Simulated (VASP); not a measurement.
Input of a VASP 6.6.1 run:

INCAR

```
PREC     = Accurate       # precision mode
ENCUT    = 500            # plane-wave cutoff, eV
EDIFF    = 1E-6           # SCF threshold, eV
ISMEAR   = 0              # smearing method
SIGMA    = 0.15           # smearing width, eV
LREAL    = False          # projectors in reciprocal space
LASPH    = True           # aspherical terms in the spheres
NELM     = 120            # most SCF steps
ALGO     = Normal         # electronic algorithm
ISIF     = 2              # what is computed and relaxed
LWAVE    = False          # write WAVECAR
LCHARG   = False          # write CHGCAR
GGA      = PE             # functional
NBANDS   = 39             # bands
GGA_COMPAT= False
```

The input KPOINTS:

```
Automatic mesh
0
Gamma
  4 4 4
```

The input POSCAR:

```
Ga2PtS4
1.0
   -2.4131649904      2.4131649904      5.3986532205
    2.4131649904     -2.4131649904      5.3986532205
    2.4131649904      2.4131649904     -5.3986532205
Ga Pt S
2 1 4
Direct
    0.3339132221      0.3339132221      0.0000000000
    0.6660867779      0.6660867779      0.0000000000
    0.0000000000      0.0000000000      0.0000000000
    0.5000000000      0.0000000000      0.5000000000
    0.0000000000      0.5000000000      0.5000000000
    0.7500000000      0.2500000000      0.5000000000
    0.2500000000      0.7500000000      0.5000000000
```

Potentials or basis: VASP PAW PBE potentials, release 64 (Ga_d, Pt, S).

Run with:

```console
$ cat potpaw_PBE.64/Ga_d/POTCAR potpaw_PBE.64/Pt/POTCAR potpaw_PBE.64/S/POTCAR > POTCAR
$ mpirun -np 1 vasp_std > vasp.out
```

Task: Predict the largest force.

Result: 0.045 eV/Å.

Task: Estimate the pressure.

Result: -0.2 GPa.

Stress tensor (GPa, compression positive):
```
-0.18  0.00  0.00
 0.00 -0.18  0.00
 0.00  0.00 -0.10
```

The PBE single point behind this (7 atoms in its input) took 97 s on one MPI rank of Intel Xeon 8481C. The host was shared with other jobs.
